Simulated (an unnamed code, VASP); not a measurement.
# Two plane-wave programs on GeB4P

```xyz
6
Lattice="0.0000 3.3994 3.3994 3.3994 0.0000 3.3994 3.3994 3.3994 0.0000" Properties=species:S:1:pos:R:3 pbc="T T T"
Ge    0.0000    0.0000    0.0000
B     2.3068    4.4920    2.3068
B     4.4920    4.4920    4.4920
B     4.4920    2.3068    2.3068
B     2.3068    2.3068    4.4920
P     3.3994    3.3994    3.3994
```

Alike in both runs: functional PBE; k mesh 10 × 10 × 10; occupations gaussian, width 0.1 eV; no spin polarisation.

The unnamed code relaxed the structure, and its values are those at the end. VASP's run is a single point on that final structure, the one shown.

|  | VASP | unnamed code |
| --- | --- | --- |
| version | VASP 6.6.1 | unnamed code |
| potentials or method | VASP PAW PBE potentials, release 64 (Ge_d, B, P) | scalar-relativistic, plane waves, PAW |
| plane-wave cutoff (eV) | 520 | 420 |
| valence electrons in the cell | 31 | 31 |

The unnamed code gave:

```
gap on the k mesh at the Fermi level (eV) : none
pressure (GPa)                            : 0.0
rms of the force components (eV/Å)        : 0.004
```

Question: Which values does VASP return?

Answer: gap on the k mesh at the Fermi level (eV): none; pressure (GPa): 0.0; rms of the force components (eV/Å): 0.012.

A gap of «none» marks a metal or a gap that the smearing closes. The functional is the same, so the differences come from potentials, cutoffs and numerics.

Cost of the runs:

- unnamed code: 33 s of wall time on 1 thread of an Arm Neoverse V1, started by `dft run input.yaml --threads 1 --pin off --max-ram 2560MiB --backend cpu --events-out ev --progress --plain --runs-dir out`.

Each time is that of a single run on a host shared with other jobs, which can slow it. The unnamed code's time covers its whole relaxation, of 3 steps. The unnamed code was a development build.
